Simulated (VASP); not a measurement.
Here is a VASP 6.6.1 calculation.

File INCAR:

```
SYSTEM = N
ALGO = Normal
EDIFF = 1E-6
ENCUT = 520
GGA = PS
ISIF = 2
ISMEAR = 0
ISPIN = 2
LASPH = .TRUE.
LCHARG = .FALSE.
LORBIT = 11
LREAL = .FALSE.
LWAVE = .FALSE.
MAGMOM = 3.24 3.24 3.24 3.24
NBANDS = 22
NELM = 150
PREC = Accurate
SIGMA = 0.05
```

The input KPOINTS:

```
k-points
0
G
  4 4 4
  0 0 0
```

Contents of POSCAR:

```
N
1.0
    5.8493571874      0.0000000000     -0.0292467859
    0.0000000000      5.8493571874      0.0000000000
   -0.0292467859      0.0000000000      5.8493571874
N
4
Direct
    0.0000638858      0.0000638858      0.0000638858
    0.4999361142      0.9999361142      0.5000638858
    0.5000638858      0.4999361142      0.9999361142
    0.9999361142      0.5000638858      0.4999361142
```

Potentials or basis: VASP PAW PBE potentials, release 64 (N).

Run with:

```sh
$ cat potpaw_PBE.64/N/POTCAR > POTCAR
$ mpirun -np 1 vasp_std > vasp.out
```

**Question.** Predict the net moment.

**Answer.** 12.00 μB per cell.

**Question.** What does it give for the pressure?

**Answer.** 0.0 GPa.

Caveat: the cell differs from its parent crystal (strain -0.0100 x Voigt [0, 0, 0, 0, 1, 0]); the nearest neighbours stand farther apart than a usual bond; the PAW data sets were made with another functional, which shifts forces and pressure a little; this functional lacks dispersion, which binds layers or chains, so the pressure and a relaxed spacing across them are unreliable.

Run time: the PBEsol single point behind this (4 atoms in its input) took 2 min on one MPI rank of Intel Xeon 6975P-C (Granite Rapids). The host was shared with other jobs.
